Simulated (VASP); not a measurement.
# Fe in VASP: a series of runs

Runs on Fe. Level: PBE. Tasks: single point.

Program: VASP 6.6.1. These are calculated values, not measurements. Logs are shortened: lines on timing, memory, paths and dates and some standing lists are left out, and cuts for length are marked.

**1. The cell of the first run**

Symmetry: Fmmm, No. 69, orthorhombic system. The conventional cell has a = 3.510 Å, b = 3.527 Å, c = 7.331 Å, α = 90.00°, β = 90.00°, γ = 90.00°. Within 2.9 Å of Fe (site symmetry mm2) lie 9 Fe at 2.18 to 2.49 Å.

**2. Single point, PBE, collinear spin, ferromagnetic start**

INCAR reads:

```
PREC = Accurate ; ENCUT = 690
EDIFF = 1E-6 ; ISMEAR = 0
SIGMA = 0.1 ; LREAL = False
LASPH = True ; NELM = 200
ALGO = Normal ; ISIF = 2
LWAVE = False ; LCHARG = False
ISPIN = 2 ; MAGMOM = 0.44 0.44 0.44 0.44
LORBIT = 11 ; LMAXMIX = 4
GGA = PE ; NBANDS = 44
GGA_COMPAT = False
```

KPOINTS reads:

```
regular mesh
0
Gamma
  6 6 4
```

POSCAR reads:

```
Fe
1.0
    1.7633059870     -3.6652879265      0.0000000000
    1.7633059870      3.6652879265      0.0000000000
    0.0000000000      0.0000000000      3.5095946731
Fe
4
Direct
    0.1486129017      0.8513870983      0.0000006962
    0.6486129017      0.3513870983      0.4999993038
    0.8513870983      0.1486129017      0.9999993038
    0.3513870983      0.6486129017      0.5000006962
```

Potentials or basis: VASP PAW PBE potentials, release 64 (Fe_sv).

The run is started by

```console
$ cat potpaw_PBE.64/Fe_sv/POTCAR > POTCAR
$ mpirun -np 1 vasp_std > vasp.out
```

OUTCAR:

```text
PREC = Accurate
   ENCUT = 690
   EDIFF = 1E-6
   ISMEAR = 0
   LREAL = False
   LASPH = True
   NELM = 200
   ISIF = 2
   ISPIN = 2
   LORBIT = 11
   GGA = PE

 ion  position               nearest neighbor table
   1  0.149  0.851  0.000-   3 2.18   4 2.30   4 2.30   3 2.31   3 2.31   2 2.49   2 2.49   2 2.49
                             2 2.49
   2  0.649  0.351  0.500-   4 2.18   3 2.30   3 2.30   4 2.31   4 2.31   1 2.49   1 2.49   1 2.49
                             1 2.49
   3  0.851  0.149  1.000-   1 2.18   2 2.30   2 2.30   1 2.31   1 2.31   4 2.49   4 2.49   4 2.49
                             4 2.49
   4  0.351  0.649  0.500-   2 2.18   1 2.30   1 2.30   2 2.31   2 2.31   3 2.49   3 2.49   3 2.49
                             3 2.49

  LATTYP: Found a base centered orthorhombic cell.
 ALAT       =     3.5266119740
 B/A-ratio  =     2.0786454271
 C/A-ratio  =     0.9951746035

  Lattice vectors:

 A1 = (   1.7633059870,  -3.6652879265,   0.0000000000)
 A2 = (   1.7633059870,   3.6652879265,   0.0000000000)
 A3 = (   0.0000000000,   0.0000000000,   3.5095946731)

Analysis of symmetry for initial positions (statically):
=====================================================================
 Subroutine PRICEL returns following result:

  LATTYP: Found a face centered orthorhombic cell.
 ALAT       =     3.5095946731
 B/A-ratio  =     1.0048487938
 C/A-ratio  =     2.0887243502
[... 12 lines left out ...]
 Subroutine GETGRP returns: Found  8 space group operations
 (whereof  8 operations were pure point group operations)
 out of a pool of  8 trial point group operations.

The static configuration has the point symmetry D_2h.

Analysis of symmetry for dynamics (positions and initial velocities):
=====================================================================
 Subroutine PRICEL returns following result:

  LATTYP: Found a face centered orthorhombic cell.
 ALAT       =     3.5095946731
 B/A-ratio  =     1.0048487938
 C/A-ratio  =     2.0887243502
[... 12 lines left out ...]
 Subroutine GETGRP returns: Found  8 space group operations
 (whereof  8 operations were pure point group operations)
 out of a pool of  8 trial point group operations.

The dynamic configuration has the point symmetry D_2h.

Analysis of structural, dynamic, and magnetic symmetry:
=====================================================================
 Subroutine PRICEL returns following result:

  LATTYP: Found a face centered orthorhombic cell.
 ALAT       =     3.5095946731
 B/A-ratio  =     1.0048487938
 C/A-ratio  =     2.0887243502
[... 12 lines left out ...]
 Subroutine GETGRP returns: Found  8 space group operations
 (whereof  8 operations were pure point group operations)
 out of a pool of  8 trial point group operations.

The overall configuration has the point symmetry D_2h.

 Subroutine INISYM returns: Found  8 space group operations
 (whereof  8 operations are pure point group operations),
 and found     2 'primitive' translations

----------------------------------------------------------------------------------------

                                     Primitive cell

  volume of cell :      22.6826

  direct lattice vectors                    reciprocal lattice vectors
     1.763305987  3.665287927  0.000000000     0.283557483  0.136415311 -0.284933188
     0.000000000  3.665287927  1.754802223    -0.283557483  0.136414551  0.284933188
     1.763305987  0.000000000  1.754792450     0.283559062 -0.136415311  0.284933188

  length of vectors
     4.067380433  4.063701075  2.487678545     0.424500772  0.424500527  0.424501827

  position of ions in fractional coordinates (direct lattice)
     0.851385988  0.851388208  0.148614012
     0.148611227  0.148614576  0.851388773

  ion indices of the primitive-cell ions
   primitive index   ion index
                 1           1
                 2           3

----------------------------------------------------------------------------------------

 KPOINTS: regular mesh

Automatic generation of k-mesh.
 Grid dimensions read from file:
 generate k-points for:    6    6    4

 Generating k-lattice:

  Cartesian coordinates                     Fractional coordinates (reciprocal lattice)
     0.047259712 -0.022735822  0.000000000     0.166666667  0.000000000  0.000000000
     0.047259712  0.022735822  0.000000000     0.000000000  0.166666667  0.000000000
     0.000000000  0.000000000  0.071233297     0.000000000  0.000000000  0.250000000

  Length of vectors
     0.052444237  0.052444237  0.071233297

  Shift w.r.t. Gamma in fractional coordinates (k-lattice)
     0.000000000  0.000000000  0.000000000

 Subroutine IBZKPT returns following result:
 ===========================================

 Found     39 irreducible k-points:

 Following reciprocal coordinates:
            Coordinates               Weight
  0.000000  0.000000  0.000000      1.000000
  0.166667  0.000000  0.000000      4.000000
  0.333333  0.000000  0.000000      4.000000
  0.500000  0.000000  0.000000      2.000000
  0.166667  0.166667  0.000000      2.000000
  0.333333  0.166667  0.000000      4.000000
[... 16 lines left out ...]
  0.333333  0.333333  0.250000      4.000000
  0.500000  0.333333  0.250000      8.000000
 [... further k-points ...]
   k-points           NKPTS =     39   k-points in BZ     NKDIM =     39   number of bands    NBANDS=     44
   number of dos      NEDOS =    301   number of ions     NIONS =      4
   total plane-waves  NPLWV =  38880
   dimension x,y,z NGX =    36 NGY =   36 NGZ =   30
   dimension x,y,z NGXF=    72 NGYF=   72 NGZF=   60
   ions per type =               4
   NGX,Y,Z   is equivalent  to a cutoff of  14.71, 14.71, 14.21 a.u.
   NGXF,Y,Z  is equivalent  to a cutoff of  29.43, 29.43, 28.42 a.u.
 SYSTEM =  unknown system
   PREC   = accura    normal or accurate (medium, high low for compatibility)
   ISTART =      0    job   : 0-new  1-cont  2-samecut
   ICHARG =      2    charge: 1-file 2-atom 10-const
   ISPIN  =      2    spin polarized calculation?
   LNONCOLLINEAR =      F non collinear calculations
   LSORBIT =      F    spin-orbit coupling
   LASPH  =      T    aspherical Exc in radial PAW
   ENCUT  =  690.0 eV  50.71 Ry    7.12 a.u.   8.71  8.71  7.52*2*pi/ulx,y,z
   NELM   =    200;   NELMIN=  2; NELMDL= -5     # of ELM steps
   EDIFF  = 0.1E-05   stopping-criterion for ELM
   LREAL  =      F    real-space projection
   EDIFFG = 0.1E-04   stopping-criterion for IOM
   NSW    =      0    number of steps for IOM
   IBRION =     -1    ionic relax: 0-MD 1-quasi-New 2-CG
   NFREE  =      0    steps in history (QN), initial steepest desc. (CG)
   ISIF   =      2    stress and relaxation
   ISYM   =      2    0-nonsym 1-usesym 2-fastsym
   POTIM  = 0.5000    time-step for ionic-motion
   TEBEG  =    0.0;   TEEND  =   0.0 temperature during run
   PSTRESS=    0.0 pullay stress
   NELECT =      64.0000    total number of electrons
   NUPDOWN=      -1.0000    fix difference up-down
   EMIN   =  10.00;   EMAX   =-10.00  energy-range for DOS
   EFERMI =   0.00;   METHOD = LEGACY
   ISMEAR =     0;   SIGMA  =   0.10  broadening in eV -4-tet -1-fermi 0-gaus
   EFERMI_NEDOS =   21; number of points for ismear=-14 and -15
   IALGO  =     38    algorithm
   IMIX   =      4    mixing-type and parameters
     AMIX     =   0.40;   BMIX     =  1.00
     AMIX_MAG =   1.60;   BMIX_MAG =  1.00
  volume/ion in A,a.u.               =      11.34        76.53
  Fermi-wavevector in a.u.,A,eV,Ry     =   1.836090  3.469707 45.868309  3.371226
  Thomas-Fermi vector in A             =   2.889355
   LORBIT       =     11    0 simple, 1 ext, 2 COOP (PROOUT), +10 PAW based schemes
   GGA     = PE    functional components
   LHFCALC =     F    Hartree Fock is set to
   AEXX    =    0.0000 exact exchange contribution
   IVDW    =     0    specifies the selected vdW correction
   LEPSILON=     F    determine dielectric tensor
   LRPA    =     F    only Hartree local field effects (RPA)
 spin polarized calculation
 Gauss-broadening in eV      SIGMA  =   0.10
  energy-cutoff  :      690.00
  volume of cell :       45.37
 maximum number of plane-waves:      1892
   NGX = 17   NGY = 17   NGZ = 15

 number of electron      64.0000041 magnetization      -0.0001147

 number of electron      64.0000041 magnetization       0.0000799

 Free energy of the ion-electron system (eV)
  ---------------------------------------------------
  ext. energy  EPLUGINS =         0.00000000
  ---------------------------------------------------
  free energy    TOTEN  =       -31.49016946 eV

  energy without entropy =      -31.46689745  energy(sigma->0) =      -31.47853346

 E-fermi :  12.0575     XC(G=0): -13.6272

 val. band max:       12.0461444815   @ k =   0.5000   0.0000   0.0000
 cond. band min:      12.0687570545   @ k =   0.0000   0.0000   0.2500
 fundamental gap:      0.0226125730
 Fermi energy:        12.0575223791

 spin component 1

 k-point     1 :       0.0000    0.0000    0.0000
  band No.  band energies     occupation
      1     -75.0880      1.00000
      2     -74.9500      1.00000
      3     -74.8831      1.00000
      4     -74.8650      1.00000
      5     -41.5809      1.00000
      6     -41.3293      1.00000
[... 1117 lines left out ...]
     43      25.0239      0.00000
     44      26.1430      0.00000

 [... further k-points ...]

 spin component 2

 k-point     1 :       0.0000    0.0000    0.0000
  band No.  band energies     occupation
      1     -75.0880      1.00000
      2     -74.9500      1.00000
      3     -74.8831      1.00000
      4     -74.8650      1.00000
      5     -41.5808      1.00000
      6     -41.3293      1.00000
[... 1117 lines left out ...]
     43      25.0239      0.00000
     44      26.1430      0.00000

 [... further k-points ...]
[... 5 lines left out ...]
  --------------------------------------------------------------------------------------
  -------------------------------------------------------------------------------------
  Total       -0.4398037     -0.3459070     -0.4344088      0.0000000      0.0000000      0.0000000
  in kB      -15.5326927    -12.2165103    -15.3421594      0.0000000      0.0000000      0.0000000
  external PRESSURE =     -14.3637875 kB  Pullay stress =       0.0000000 kB

 VOLUME and BASIS-vectors are now :
 -----------------------------------------------------------------------------
  energy-cutoff  :      690.00
  volume of cell :       45.37
      direct lattice vectors                 reciprocal lattice vectors
     1.763305987 -3.665287927  0.000000000     0.283558273 -0.136414931  0.000000000
     1.763305987  3.665287927  0.000000000     0.283558273  0.136414931  0.000000000
     0.000000000  0.000000000  3.509594673     0.000000000  0.000000000  0.284933188

 POSITION                                       TOTAL-FORCE (eV/Angst)
 -----------------------------------------------------------------------------------
      1.76331      2.57587      0.00000         0.000000     -0.005201      0.000000
      1.76331     -1.08942      1.75479         0.000000     -0.005201      0.000000
      1.76331     -2.57587      3.50959         0.000000      0.005201      0.000000
      1.76331      1.08942      1.75480         0.000000      0.005201      0.000000
 -----------------------------------------------------------------------------------
    total drift:                                0.000000      0.000000     -0.000000

  FREE ENERGIE OF THE ION-ELECTRON SYSTEM (eV)
  ---------------------------------------------------
  free  energy   TOTEN  =       -31.4901694566 eV

  energy  without entropy=      -31.4668974544  energy(sigma->0) =      -31.47853346

 total charge

# of ion       s       p       d       tot
------------------------------------------
    1        2.212   6.043   5.586  13.841
    2        2.212   6.043   5.586  13.841
    3        2.212   6.043   5.586  13.841
    4        2.212   6.043   5.586  13.841
--------------------------------------------------
tot          8.849  24.172  22.343  55.363

 magnetization (x)

# of ion       s       p       d       tot
------------------------------------------
    1        0.000   0.000   0.000   0.000
    2        0.000   0.000   0.000   0.000
    3        0.000   0.000   0.000   0.000
    4        0.000   0.000   0.000   0.000
--------------------------------------------------
tot          0.000   0.000   0.000   0.000
```

Wall time 2 min (1 thread of AMD EPYC 9R45 (Zen 5), shared host); peak memory 0.27 GiB.

Results:

| Property | Result |
| --- | --- |
| Free energy | -31.4902 eV |
| Pressure | -1.4 GPa |
| Largest force | 0.005 eV/Å |
| Band gap on the k mesh | zero (filled and empty bands overlap) |
| Net moment | 0.00 μB per cell |
| Valence electrons inside the program's atomic spheres | Fe 13.84 |

Forces in eV/Å, atoms in the order of the input:
```
Fe   0.000 -0.005  0.000
Fe   0.000 -0.005  0.000
Fe   0.000  0.005  0.000
Fe   0.000  0.005  0.000
```

Caveat: the k points lie up to 0.45 Å⁻¹ apart, too coarse for converged energies and pressures of a metal.

**3. Single point, PBE**

This run uses another cell than the first one: it holds 2 atoms, not 4.

INCAR reads:

```
SYSTEM = Fe
  PREC = Accurate
  ENCUT = 690
  EDIFF = 1E-6
  ISMEAR = 0
  SIGMA = 0.1
  LREAL = .FALSE.
  LASPH = .TRUE.
  NELM = 120
  ALGO = Normal
  ISIF = 2
  LWAVE = .FALSE.
  LCHARG = .FALSE.
  GGA = PE
  NBANDS = 23
  GGA_COMPAT = .FALSE.
```

KPOINTS reads:

```
regular mesh
0
G
  10 10 10
  0 0 0
```

POSCAR reads:

```
Fe
1.0
   -1.2438409963      1.2438409963      3.6652879265
    1.2438409963     -1.2438409963      3.6652879265
    1.2438409963      1.2438409963     -3.6652879265
Fe
2
Direct
    0.8513870983      0.8513870983      0.0000000000
    0.1486129017      0.1486129017      0.0000000000
```

Potentials or basis: VASP PAW PBE potentials, release 64 (Fe_sv).

The run is started by

```console
$ cat potpaw_PBE.64/Fe_sv/POTCAR > POTCAR
$ mpirun -np 1 vasp_std > vasp.out
```

Wall time 96 s (1 thread of Intel Xeon Platinum 8259CL at 2.50GHz (Skylake/Cascade Lake), shared host); peak memory 0.23 GiB.

It converged, with:

* Free energy: -15.7390 eV
* Pressure: -1.4 GPa
* Largest force: 0.011 eV/Å
* Band gap on the k mesh: zero (bands 16 and 17 overlap by 2.00 eV)

Forces on the atoms (eV/Å):
```
Fe   0.000  0.000 -0.011
Fe   0.000  0.000  0.011
```

Stress tensor (GPa, compression positive):
```
-1.48  0.00  0.00
 0.00 -1.48  0.00
 0.00  0.00 -1.38
```

Levels at points of the mesh, in eV from the Fermi level:
```csv
k point,band 14,band 15,band 16,band 17,band 18,band 19
"(0.00, 0.00, 0.00)",-0.82,-0.82,-0.18,-0.07,-0.07,1.06
"(0.50, 0.00, 0.00)",-1.44,-1.05,-0.29,0.49,1.07,2.04
"(0.50, 0.50, 0.00)",-1.08,0.94,1.18,1.27,1.36,3.33
"(0.50, 0.50, 0.50)",-1.77,-1.36,-0.06,0.92,1.15,1.23
```

Caveat: the run has no spin polarisation.

The gap in the log of VASP goes by the Fermi energy; the results here count the filled bands.